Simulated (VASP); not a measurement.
A run of VASP 6.6.1:

Contents of POSCAR:

```
CaSe
1.0
    0.0000000000      2.9378597577      2.9776696370
    2.9378597577      0.0000000000      2.9776696370
    2.9378597577      2.9378597577      0.0000000000
Ca Se
1 1
Direct
    0.0000000000      0.0000000000      0.0000000000
    0.5000000000      0.5000000000      0.5000000000
```

Contents of INCAR.step1:

```
SYSTEM = CaSe
  PREC = Accurate
  ENCUT = 520
  ISMEAR = 0
  SIGMA = 0.01
  LREAL = .FALSE.
  LASPH = .TRUE.
  NELM = 60
  NBANDS = 15
  GGA = PE
  ALGO = Normal
  EDIFF = 1E-4
  LWAVE = .TRUE.
  LCHARG = .FALSE.
```

INCAR.step2

```
SYSTEM = CaSe
  PREC = Accurate
  ENCUT = 520
  EDIFF = 1E-6
  ISMEAR = 0
  SIGMA = 0.01
  LREAL = .FALSE.
  LASPH = .TRUE.
  NELM = 60
  ALGO = Normal
  ISIF = 2
  LWAVE = .FALSE.
  LCHARG = .FALSE.
  METAGGA = R2SCAN
  LMIXTAU = .TRUE.
  NBANDS = 15
  ISTART = 1
```

Contents of KPOINTS:

```
regular mesh
0
G
  8 8 8
  0 0 0
```

Potentials or basis: VASP PAW PBE potentials, release 64 (Ca_sv, Se).

Run with:

```sh
$ cat potpaw_PBE.64/Ca_sv/POTCAR potpaw_PBE.64/Se/POTCAR > POTCAR
$ cp INCAR.step1 INCAR
$ mpirun -np 1 vasp_std > vasp.out
$ cp INCAR.step2 INCAR
$ mpirun -np 1 vasp_std > vasp.out
```

Hardware: 1 thread of Oxide Virtual Turin-like Processor (shared host).

**Question.** Estimate the wall time of this run.

**Answer.** Run time: 2.8 min on 1 thread of Oxide Virtual Turin-like Processor, on a shared host, peak memory 0.18 GiB. Counts: k points 59.
